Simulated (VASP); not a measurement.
Crystal: ErTl3Br.

```
Er Tl Br
1.0
     4.78021    0.00000    0.00000
     0.00000    4.78021    0.00000
     0.00000    0.00000    7.72641
Er Tl Br
1 3 1
Direct
  0.00000 0.00000 0.00000
  0.50000 0.50000 0.20843
  0.50000 0.50000 0.79157
  0.50000 0.50000 0.50000
  0.00000 0.00000 0.50000
```

The cell was generated, and may not be a known phase.

```yaml
Program: VASP 6.6.1
Task: relaxation of cell and atoms
Functional: PBE
Potentials_or_basis: VASP PAW PBE potentials, release 64 (Er_3, Tl_d, Br), 4f in core
Cutoff: 500 eV
k_mesh: 4 × 4 × 2
Occupations: gaussian, width 0.1 eV
Spin: no spin polarisation
```

At the start: pressure 10.7 GPa; volume 35.31 Å³/atom.

Problem. Where does the relaxation end?

Solution. Over 15 steps the energy falls by 1139.9 meV/atom and the volume is 33.94 Å³/atom (-3.9 %); space group P4/mmm (No. 123, to 0.1 Å) before and after.

The path:
| step | energy change (eV) | largest force (eV/Å) | pressure (GPa) | volume (Å³) |
| --- | --- | --- | --- | --- |
| 1 | 0.0000 | 11.5846 | 10.65 | 176.55 |
| 2 | -4.9966 | 0.1815 | -2.21 | 228.24 |
| 3 | -4.9964 | 0.1804 | -2.22 | 228.10 |
| 4 | -4.9958 | 0.1753 | -2.28 | 227.23 |
| 5 | -5.2364 | 0.0193 | -3.25 | 203.84 |
| 6 | -4.9683 | 1.3497 | -1.77 | 190.70 |
| 7 | -5.2495 | 0.0055 | -3.17 | 201.99 |
| 8 | -5.2450 | 0.2666 | -2.97 | 198.34 |
| 9 | -5.2538 | 0.1295 | -3.09 | 200.03 |
| 10 | -5.5984 | 0.1913 | -1.64 | 181.77 |
| 11 | -5.6785 | 0.4124 | -0.19 | 171.47 |
| 12 | -5.6799 | 0.4493 | 0.10 | 169.84 |
| 13 | -5.6798 | 0.4360 | -0.01 | 170.41 |
| 14 | -5.6958 | 0.1987 | -0.04 | 170.00 |
| 15 | -5.6996 | 0.0340 | -0.05 | 169.68 |

Final structure:
```
Er Tl Br
1.0
     4.30768    0.00000    0.00000
     0.00000    4.30768    0.00000
     0.00000    0.00000    9.14391
Er Tl Br
1 3 1
Direct
  0.00000 0.00000 0.00000
  0.50000 0.50000 0.16643
  0.50000 0.50000 0.83357
  0.50000 0.50000 0.50000
  0.00000 0.00000 0.50000
```

Caveat: the k points lie up to 0.36 Å⁻¹ apart in the final cell, too coarse for converged energies and pressures of a metal; a cell axis changed by over 15 % at a fixed basis, so the end point is rough; the run has no spin polarisation.

Time and hardware: the PBE cell relaxation behind this (5 atoms in its input) took 10 min of wall time on one MPI rank of Intel Xeon Platinum 8259CL (Skylake/Cascade Lake). Command: `mpirun -np 1 vasp_std > vasp.out`. The host was shared with other jobs, which can slow a run.
